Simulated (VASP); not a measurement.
Write the native input for VASP 6.6.1 that does the following.

```
Task                   : single point
Functional             : PBE
Potentials or basis    : VASP PAW PBE potentials, release 64 (Sn_d, Se)
Cutoff                 : 520 eV
k mesh                 : 1 × 1 × 12
Occupations            : gaussian, width 0.05 eV
Spin                   : no spin polarisation
Dipole correction      : no
Further INCAR settings : LREAL = Auto; ALGO = Normal; EDIFF = 1e-07; NBANDS = 94
```

The structure of SnSe lies in POSCAR:

```
SnSe
1.0
   18.3000000000      0.0000000000      0.0000000000
    0.0000000000     18.6000000000      0.0000000000
    0.0000000000      0.0000000000      4.0945890503
Sn Se
8 8
Direct
    0.6832712289      0.5529799373      0.5000000000
    0.5915138522      0.6649596090      1.0000000000
    0.4461521636      0.6803059450      0.5000000000
    0.3323280755      0.5900350210      1.0000000000
    0.3167287711      0.4470200627      0.5000000000
    0.4084861478      0.3350403910      1.0000000000
    0.5538478364      0.3196940550      0.5000000000
    0.6676719245      0.4099649790      1.0000000000
    0.7412283006      0.6361209481      1.0000000000
    0.5727421481      0.7640705918      0.5000000000
    0.3616504619      0.7373323458      1.0000000000
    0.2315917437      0.5715697905      0.5000000000
    0.2587716994      0.3638790519      1.0000000000
    0.4272578519      0.2359294082      0.5000000000
    0.6383495381      0.2626676542      1.0000000000
    0.7684082563      0.4284302095      0.5000000000
```

One way to write it, as run:

INCAR

```
SYSTEM = SnSe
PREC = Accurate ; ENCUT = 520
EDIFF = 1E-7 ; ISMEAR = 0
SIGMA = 0.05 ; LREAL = Auto
LASPH = .True. ; NELM = 60
ALGO = Normal ; ISIF = 2
LWAVE = .False. ; LCHARG = .False.
GGA = PE ; NBANDS = 94
```

KPOINTS

```
regular mesh
0
Gamma
  1 1 12
  0 0 0
```

Potentials or basis: VASP PAW PBE potentials, release 64 (Sn_d, Se).

The run is started by

```bash
$ cat potpaw_PBE.64/Sn_d/POTCAR potpaw_PBE.64/Se/POTCAR > POTCAR
$ mpirun -np 1 vasp_std > vasp.out
```

Results of the run:

```yaml
Largest_force: 0.049 eV/Å
Band_gap_on_the_k_mesh: 1.42 eV (least direct gap 1.63 eV)
```

Caveat: spin-orbit coupling is left out, which moves the levels of the heavy elements.

Run time: 51 min on 1 thread of Oxide Virtual Turin-like Processor, with other jobs on the host, peak memory 1.3 GiB.
